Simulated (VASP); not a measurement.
Set up this calculation in VASP 6.6.1, as the native input.

```yaml
Task: single point
Functional: PBEsol
Potentials_or_basis: VASP PAW PBE potentials, release 64 (K_sv, Cl)
Cutoff: 520 eV
k_mesh: 1 × 1 × 1
Occupations: fermi-dirac, width 0.05 eV
Spin: no spin polarisation
Dipole_correction: no
Further_INCAR_settings: LREAL = Auto; ALGO = Normal; EDIFF = 1e-07; NBANDS = 72
```

The structure of K7Cl8 (a cell with a defect) lies in POSCAR:

```
K7Cl8
1.0
    0.0000000000      6.2747260000      6.2747260000
    6.2747260000      0.0000000000      6.2747260000
    6.2747260000      6.2747260000      0.0000000000
K Cl
7 8
Direct
    0.0817964004     -0.0681543704      0.0326309069
   -0.0231324842      0.4466410167      0.1466757274
   -0.2804106506      1.1111242148      0.7768466703
    0.1556482307      0.0518827436      0.5421830372
    0.6177162158     -0.0287980702      0.3305004872
    0.5137754222      0.6564270695     -0.1598316803
    0.3449313962      0.5353779591      0.4725226249
    0.1404921904      0.5724632438      0.2649916506
    0.3550912024      0.1081162747      0.7032976420
    0.3386681745      0.9521610983      0.2017219557
    0.0369816945      0.7955964930      0.8342117249
    0.9076970054     -0.0336827457      0.4295087945
    0.6633038638      0.5532592180      0.5349317245
    0.6691845987      1.3327832960      0.1299897398
    1.0631221188      0.4515894399      0.7705993855
```

The input as run:

INCAR

```
  PREC = Accurate
  ENCUT = 520
  EDIFF = 1E-7
  ISMEAR = -1
  SIGMA = 0.05
  LREAL = Auto
  LASPH = T
  NELM = 80
  ALGO = Normal
  ISIF = 2
  LWAVE = F
  LCHARG = T
  GGA = PS
  LELF = T
  LVHAR = T
  NBANDS = 72
```

KPOINTS

```
regular mesh
0
Gamma
  1 1 1
```

Potentials or basis: VASP PAW PBE potentials, release 64 (K_sv, Cl).

The run is started by

```bash
$ cat potpaw_PBE.64/K_sv/POTCAR potpaw_PBE.64/Cl/POTCAR > POTCAR
$ mpirun -np 1 vasp_gam > vasp.out
```

Results of the run:

* Pressure: 1.0 GPa
* Largest force: 1.541 eV/Å
* Band gap on the k mesh: zero (an odd number of electrons rules out a gap without spin polarisation)

Caveat: the k points lie up to 0.87 Å⁻¹ apart, too coarse for converged energies and pressures of a metal; the atoms stand as in a frame of molecular dynamics; the PAW data sets were made with another functional, which shifts forces and pressure a little; an odd number of electrons without spin polarisation forces a metal; a magnetic or distorted state may lie lower.

It took 100 s on 1 thread of Intel(R) Xeon(R) Platinum 8488C (Sapphire Rapids), on a shared host, peak memory 0.64 GiB.
